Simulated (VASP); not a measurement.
Here is a VASP 6.6.1 calculation.

File POSCAR:

```
La
1.0
    0.0000000000      2.5823250000      2.5823250000
    2.5823250000      0.0000000000      2.5823250000
    2.5823250000      2.5823250000      0.0000000000
La
1
Direct
    0.0000000000      0.0000000000      0.0000000000
```

Contents of INCAR.step1:

```
SYSTEM = La
ALGO     = Normal         ! electronic algorithm
EDIFF    = 1E-4           ! SCF threshold, eV
ENCUT    = 520            ! plane-wave cutoff, eV
GGA      = PE             ! functional
ISMEAR   = -1             ! smearing method
LASPH    = .True.         ! aspherical terms in the spheres
LCHARG   = .False.        ! write CHGCAR
LREAL    = .False.        ! projectors in reciprocal space
LWAVE    = .True.         ! write WAVECAR
NELM     = 60             ! most SCF steps
PREC     = Accurate       ! precision mode
SIGMA    = 0.0844         ! smearing width, eV
```

File INCAR.step2:

```
SYSTEM = La
ALGO     = Normal         ! electronic algorithm
EDIFF    = 1E-6           ! SCF threshold, eV
EDIFFG   = -0.01          ! ionic threshold
ENCUT    = 520            ! plane-wave cutoff, eV
IBRION   = 2              ! ionic algorithm
ISIF     = 2              ! what is computed and relaxed
ISMEAR   = -1             ! smearing method
ISTART   = 1            
LASPH    = .True.         ! aspherical terms in the spheres
LCHARG   = .False.        ! write CHGCAR
LMIXTAU  = .True.       
LREAL    = .False.        ! projectors in reciprocal space
LWAVE    = .False.        ! write WAVECAR
METAGGA  = R2SCAN         ! meta-GGA
NELM     = 60             ! most SCF steps
NSW      = 60             ! ionic steps
PREC     = Accurate       ! precision mode
SIGMA    = 0.0844         ! smearing width, eV
```

File KPOINTS:

```
k-points
0
Gamma
  11 11 11
  0 0 0
```

Potentials or basis: VASP PAW PBE potentials, release 64 (La).

The run is started by

```bash
$ cat potpaw_PBE.64/La/POTCAR > POTCAR
$ cp INCAR.step1 INCAR
$ mpirun -np 1 vasp_std > vasp.out
$ cp INCAR.step2 INCAR
$ mpirun -np 1 vasp_std > vasp.out
```

**Question.** Predict the band gap on the k mesh.

**Answer.** Zero (an odd number of electrons rules out a gap without spin polarisation).

Final structure:
```
La
1.0
     0.00000    2.58232    2.58232
     2.58232    0.00000    2.58232
     2.58232    2.58232    0.00000
La
1
Direct
  0.00000 0.00000 0.00000
```

Caveat: spin-orbit coupling is left out, which moves the levels of the heavy elements.

Cost: the r2SCAN relaxation behind this took 82 s of wall time on one MPI rank of Intel Xeon Platinum 8259CL (Skylake/Cascade Lake). The host was shared with other jobs.
